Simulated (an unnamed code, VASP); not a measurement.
## Sc: VASP beside the unnamed code

```
CELL_PARAMETERS angstrom
0.00000 3.23174 3.23174
3.23174 0.00000 3.23174
3.23174 3.23174 0.00000
ATOMIC_POSITIONS crystal
Sc 0.12500 0.12500 0.12500
Sc 0.87500 0.87500 0.87500
```

Alike in both runs: task relaxation of cell and atoms; functional LDA; k mesh 9 × 9 × 9; occupations fermi-dirac, width 0.1 eV; no spin polarisation.

|  | VASP | unnamed code |
| --- | --- | --- |
| version | VASP 6.6.1 | unnamed code |
| potentials or method | VASP PAW LDA potentials, release 64 (Sc_sv), cutoff 600 eV | plane waves (420 eV) with PAW, scalar-relativistic |
| valence electrons in the cell | 22 | 22 |

VASP gave:

```
relaxed volume (Å³/atom)                                        : 27.41
relaxed length of the cell vector where the two differ most in proportion (Å) : 4.264
```

**Question.** Estimate the unnamed code's values.

**Answer.** Relaxed volume (Å³/atom): 26.98; relaxed length of the cell vector where the two differ most in proportion (Å): 4.241.

The unnamed code warns that its potentials were made for another functional, while VASP's fit it. LDA's correlation is that of Perdew and Zunger in VASP and of Perdew and Wang (1992) in the unnamed code.

Noted on VASP's run: the volume moved by over 15 %.
